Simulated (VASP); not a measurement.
# NiO2: single point with LDA

The system is NiO2.

```xyz
3
Lattice="2.8941 0.0000 0.0000 -1.4470 2.5063 0.0000 0.0000 0.0000 3.8332" Properties=species:S:1:pos:R:3 pbc="T T T"
Ni    0.0000    0.0000    1.9166
O     1.4470    0.8354    2.6635
O     0.0000    1.6709    1.1697
```

This cell differs from its parent crystal: atoms shifted along a free coordinate, c/a of the conventional cell at fixed volume 1.3245.

```yaml
Program: VASP 6.6.1
Task: single point
Functional: LDA
Potentials_or_basis: VASP PAW LDA potentials, release 64 (Ni_sv_GW, O)
Cutoff: 700 eV
k_mesh: 12 × 12 × 6
Occupations: gaussian, width 0.05 eV
Spin: no spin polarisation
```

* Pressure: 6.2 GPa
* Largest force: 2.114 eV/Å
* Band gap on the k mesh: 0.42 eV (least direct gap 0.79 eV)

Forces on the atoms (eV/Å):
```
Ni   0.000  0.000  0.000
O    0.000  0.000  2.114
O    0.000  0.000 -2.114
```

Stress tensor (GPa, compression positive):
```
 0.53  0.00  0.00
 0.00  0.53  0.00
 0.00  0.00 17.61
```

Levels at points of the mesh, in eV from the valence-band top:
```csv
k point,band 12,band 13,band 14,band 15,band 16,band 17,band 18,band 19
"(0.00, 0.00, 0.00)",-1.79,-1.79,-0.95,-0.27,2.01,2.01,7.45,10.73
"(0.50, 0.00, 0.00)",-2.37,-2.30,-2.24,-1.17,0.96,2.20,11.80,12.48
"(0.00, 0.00, 0.50)",-2.51,-1.90,-1.90,0.00,2.13,2.13,9.46,10.74
"(0.50, 0.00, 0.50)",-2.38,-2.13,-1.24,-1.14,0.92,1.99,10.32,12.83
```

Run time: 54 s on 1 thread of Intel(R) Xeon(R) 6975P-C (Granite Rapids) (shared host), peak memory 0.24 GiB.

Caveat: the stress differs along the axes, from 1 to 18 GPa; the run has no spin polarisation; forces of over 1 eV/Å act on the atoms, so gaps and moduli don't describe the material at rest. Spin polarisation is off, so any magnetic state and its effect on volume and gap are missing.
